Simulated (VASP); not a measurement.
Write the native input for VASP 6.6.1 that does the following.

| Property | Result |
| --- | --- |
| Task | single point |
| Functional | PBE |
| Dispersion | D3(BJ) |
| Potentials or basis | VASP PAW PBE potentials, release 64 (Ta_pv, Se, Te) |
| Cutoff | 400 eV |
| k mesh | 6 × 6 × 1 |
| Occupations | gaussian, width 0.1 eV |
| Spin | no spin polarisation |
| Dipole correction | yes |
| Further INCAR settings | ALGO = Normal; EDIFF = 1e-06; NBANDS = 18; NELMDL = -8 |

The structure of TaTeSe lies in POSCAR:

```
TaTeSe
1.0
    3.5510915625      0.0000000000      0.0000000000
   -1.7755457813      3.0753355043      0.0000000000
    0.0000000000      0.0000000000     32.0000000000
Ta Se Te
1 1 1
Direct
    0.0000000000      0.0000000000      0.5033438600
    0.3333333333      0.6666666667      0.5530300199
    0.3333333333      0.6666666667      0.4436261200
```

One way to write it, as run:

INCAR

```
  PREC = Accurate
  ENCUT = 400
  EDIFF = 1E-6
  ISMEAR = 0
  SIGMA = 0.1
  LREAL = False
  LASPH = True
  NELM = 120
  ALGO = Normal
  ISIF = 2
  LWAVE = False
  LCHARG = False
  LDIPOL = True
  IDIPOL = 3
  DIPOL = 0.5 0.5 0.500
  GGA = PE
  IVDW = 12
  NBANDS = 18
  GGA_COMPAT = False
  NELMDL = -8
```

KPOINTS

```
Automatic mesh
0
Gamma
  6 6 1
```

Potentials or basis: VASP PAW PBE potentials, release 64 (Ta_pv, Se, Te).

Run with:

```bash
$ cat potpaw_PBE.64/Ta_pv/POTCAR potpaw_PBE.64/Se/POTCAR potpaw_PBE.64/Te/POTCAR > POTCAR
$ mpirun -np 1 vasp_std > vasp.out
```

It gave:

```yaml
Largest_force: 0.028 eV/Å
Band_gap_on_the_k_mesh: zero (an odd number of electrons rules out a gap without spin polarisation)
Dispersion_energy_per_atom: -0.339 eV
```

Caveat: spin-orbit coupling is left out, which moves the levels of the heavy elements; an odd number of electrons without spin polarisation forces a metal; a magnetic or distorted state may lie lower.

It took 71 s on 1 thread of Intel Xeon 8481C, on a shared host, peak memory 0.35 GiB.
